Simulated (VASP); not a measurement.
SnBrCl3: single point with PBE

The system is SnBrCl3.

```
Sn Br Cl
1.0
     4.87253    0.00000    0.00000
     0.00000    4.87253    0.00000
     0.00000    0.00000    8.03532
Sn Br Cl
1 1 3
Direct
  0.50000 0.50000 0.43888
  0.00000 0.00000 0.92922
  0.50000 0.00000 0.29094
  0.00000 0.50000 0.29094
  0.00000 0.00000 0.65822
```

The cell was generated, and may not be a known phase.

| Quantity | Value |
| --- | --- |
| Program | VASP 6.6.1 |
| Task | single point |
| Functional | PBE |
| Potentials or basis | VASP PAW PBE potentials, release 64 (Sn_d, Br, Cl) |
| Cutoff | 520 eV |
| k mesh | 4 × 4 × 4 |
| Occupations | gaussian, width 0.1 eV |
| Spin | no spin polarisation |
| Dipole correction | no |
| Further INCAR settings | ALGO = Normal; EDIFF = 1e-07; NBANDS = 29 |

- Pressure: 0.0 GPa
- Largest force: 0.033 eV/Å
- Band gap on the k mesh: 1.66 eV (least direct gap 1.80 eV)

Forces in eV/Å, atoms in the order of the input:
```
Sn   0.000  0.000  0.012
Br   0.000  0.000 -0.032
Cl   0.000  0.000 -0.007
Cl   0.000  0.000 -0.007
Cl   0.000  0.000  0.033
```

Levels at points of the mesh, in eV from the valence-band top:
```csv
k point,band 18,band 19,band 20,band 21,band 22,band 23,band 24,band 25
"(0.00, 0.00, 0.00)",-0.72,-0.72,-0.58,-0.58,1.98,2.31,5.05,5.05
"(0.50, 0.00, 0.00)",-1.19,-0.59,-0.55,-0.10,1.92,4.00,4.32,4.91
"(0.50, 0.50, 0.00)",-0.88,-0.53,-0.53,-0.03,1.77,4.29,4.29,5.05
"(0.00, 0.00, 0.50)",-0.84,-0.81,-0.40,-0.40,1.66,2.35,4.98,4.98
"(0.50, 0.00, 0.50)",-1.33,-0.94,-0.45,0.00,1.93,3.98,4.42,4.89
"(0.50, 0.50, 0.50)",-0.89,-0.84,-0.84,-0.03,2.03,4.39,4.39,5.11
```

Wall time 86 s on 1 thread of Intel(R) Xeon(R) Platinum 8488C (Sapphire Rapids), on a shared host, peak memory 0.31 GiB.

Caveat: spin-orbit coupling is left out, which moves the levels of the heavy elements; this functional lacks dispersion, which binds layers or chains, so the pressure and a relaxed spacing across them are unreliable. A k mesh can miss the band edges.
